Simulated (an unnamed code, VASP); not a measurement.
## SiO2: VASP beside the unnamed code

```
Si O
1.0
     4.97090    0.00000    0.00000
     0.00000    4.97090    0.00000
     0.00000    0.00000    6.92780
Si O
4 8
Cartesian
  1.5185 1.5185 0.0000
  0.9670 4.0039 1.7320
  3.4524 3.4524 3.4639
  4.0039 0.9670 5.1959
  1.1754 0.5806 1.2832
  1.9049 3.6609 3.0151
  3.7955 4.3903 4.7471
  3.0660 1.3100 6.4790
  3.6609 1.9049 3.9127
  4.3903 3.7955 2.1807
  1.3100 3.0660 0.4488
  0.5806 1.1754 5.6446
```

Alike in both runs: task electric field gradients; functional r2SCAN; k mesh 5 × 5 × 4; occupations fermi-dirac, width 0.02 eV; no spin polarisation.

```csv
,VASP,unnamed code
version,VASP 6.6.1,unnamed code
potentials or method,"VASP PAW PBE potentials, release 64 (Si, O)","plane-wave PAW, scalar-relativistic"
plane-wave cutoff (eV),520,500
valence electrons in the cell,64,64
```

```csv
,VASP,unnamed code,unnamed code less VASP
gap on the k mesh at the Fermi level (eV),6.27,6.27,0.000
pressure (GPa),-3.3,-3.5,-0.19
"traceless stress, the component that is largest in VASP (GPa)",-0.53,-0.50,+0.027
rms of the force components (eV/Å),0.140,0.139,-0.0007
size of Vzz on the site where it differs most (V/Å²),88.7,93.2,+4.57
```

VASP's potentials were made for PBE, not for r2SCAN. Atom by atom the forces differ by 0.009 eV/Å (rms over components). The functional is the same, so the differences come from potentials, cutoffs and numerics.

Cost of the runs:

- unnamed code: 31 s of wall time on 1 thread of an Arm Neoverse V2, started by `dft run input.yaml --threads 1 --pin off --max-ram 2560MiB --backend cpu --events-out ev --progress --plain --runs-dir out`.

Each time is that of a single run on a host shared with other jobs, which can slow it. A time includes anything else that the run computed. The unnamed code was a development build.
